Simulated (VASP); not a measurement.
In3GaAs4, 8 atoms in the cell. It takes space group P3m1 (No. 156, trigonal). The conventional cell has a = 4.288 Å, b = 4.288 Å, c = 14.136 Å, α = 90.00°, β = 90.00°, γ = 120.00°. In (site symmetry 3m) has 4 As at 2.65 to 2.68 Å within 3.5 Å. In (site symmetry 3m) has 4 As at 2.65 to 2.69 Å within 3.5 Å. In (site symmetry 3m) has 4 As at 2.65 to 2.68 Å within 3.5 Å. Within 3.3 Å of Ga (site symmetry 3m) lie 4 As at 2.50 to 2.59 Å. Within 3.5 Å of As (site symmetry 3m) lie 4 In at 2.65 to 2.68 Å. Within 3.3 Å of As (site symmetry 3m) lie 1 Ga at 2.50 Å and 3 In at 2.65 Å. As (site symmetry 3m) has 3 Ga at 2.59 Å and 1 In at 2.69 Å within 3.4 Å. Within 3.5 Å of As (site symmetry 3m) lie 4 In at 2.65 to 2.68 Å. 

| Quantity | Value |
| --- | --- |
| Program | VASP 6.6.1 |
| Task | single point |
| Functional | PBE |
| Potentials or basis | VASP PAW PBE potentials, release 64 (In_d, Ga_d, As) |
| Cutoff | 520 eV |
| k mesh | 12 × 12 × 4 |
| Occupations | gaussian, width 0.1 eV |
| Spin | no spin polarisation |
| Dipole correction | no |
| Further INCAR settings | ALGO = Normal; EDIFF = 1e-06; NBANDS = 46 |

Potentials or basis: VASP PAW PBE potentials, release 64 (In_d, Ga_d, As).

The run is started by

```console
$ cat potpaw_PBE.64/In_d/POTCAR potpaw_PBE.64/Ga_d/POTCAR potpaw_PBE.64/As/POTCAR > POTCAR
$ mpirun -np 1 vasp_std > vasp.out
```

Hardware: 1 thread of Intel(R) Xeon(R) Platinum 8488C (Sapphire Rapids), on a shared host.

Q: Estimate the wall time of this run.

A: Wall time 8.1 min on 1 thread of Intel(R) Xeon(R) Platinum 8488C (Sapphire Rapids) (shared host), peak memory 0.75 GiB. Counts: scf iterations 15, k points 69.
